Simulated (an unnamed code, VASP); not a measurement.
**One calculation of Sb, two programs**

The input INCAR:

```
SYSTEM = Sb
ALGO = Normal
EDIFF = 1E-6
EDIFFG = -0.04
ENCUT = 600
GGA = PS
IBRION = 2
ISIF = 3
ISMEAR = 0
LASPH = .True.
LCHARG = .False.
LREAL = .False.
LWAVE = .False.
NELM = 100
NSW = 90
PREC = Accurate
SIGMA = 0.1
```

The input KPOINTS:

```
k-points
0
Gamma
  3 3 6
  0 0 0
```

File POSCAR:

```
Sb
1.0
    5.8120871113      0.0000000000      0.0000000000
   -2.9060435557      5.0334150874      0.0000000000
    0.0000000000      0.0000000000      3.5630620987
Sb
3
Direct
    0.0000000000      0.0000000000      0.0000000000
    0.3333333333      0.6666666667      0.5000000000
    0.6666666667      0.3333333333      0.5000000000
```

Input for the unnamed code:

```yaml
crystal:
  lattice:
    - [5.8120871113, 0.0, 0.0]
    - [-2.9060435557, 5.0334150874, 0.0]
    - [0.0, 0.0, 3.5630620987]
  atoms:
    - { symbol: Sb, position: [0.0, 0.0, 0.0] }
    - { symbol: Sb, position: [0.3333333333, 0.6666666667, 0.5] }
    - { symbol: Sb, position: [0.6666666667, 0.3333333333, 0.5] }
basis:
  ecutwfc: 420
kpoints:
  mp_grid: { grid: [3, 3, 6] }
hamiltonian:
  xc: pbesol
scf:
  occupations: { method: gaussian, width: 0.1 }
  lower_state_search: "off"
output:
  forces: true
  stress: true
  eigenvalues: true
relax:
  adjacent_minimum: "off"
  f_tol: 0.04
  max_steps: 70
  cell: { stress_tol: 0.4 }
```

Alike in both runs: task relaxation of cell and atoms; functional PBEsol; k mesh 3 × 3 × 6; occupations gaussian, width 0.1 eV; no spin polarisation.

|  | VASP | unnamed code |
| --- | --- | --- |
| version | VASP 6.6.1 | unnamed code |
| potentials or method | VASP PAW PBE potentials, release 64 (Sb), cutoff 600 eV | scalar-relativistic, plane waves, PAW |
| valence electrons in the cell | 15 | 45 |

|  | VASP | unnamed code | unnamed code less VASP |
| --- | --- | --- | --- |
| gap on the k mesh at the Fermi level, each at its own relaxed structure (eV) | none | none | - |
| relaxed volume (Å³/atom) | 26.15 | 26.08 | -0.066 |
| relaxed cell length with the largest relative difference (Å) | 5.369 | 5.362 | -0.0072 |

VASP's potentials were made for PBE, not for PBEsol. A gap of «none» marks a metal or a gap that the smearing closes. VASP's potentials hold 15 valence electrons a cell and the unnamed code's 45, so a difference there can come from the potentials and not from the codes.

The k mesh is coarse, so the values compare programs but aren't converged. Spin-orbit coupling is off throughout. Noted on VASP's run: the volume moved by over 15 %.
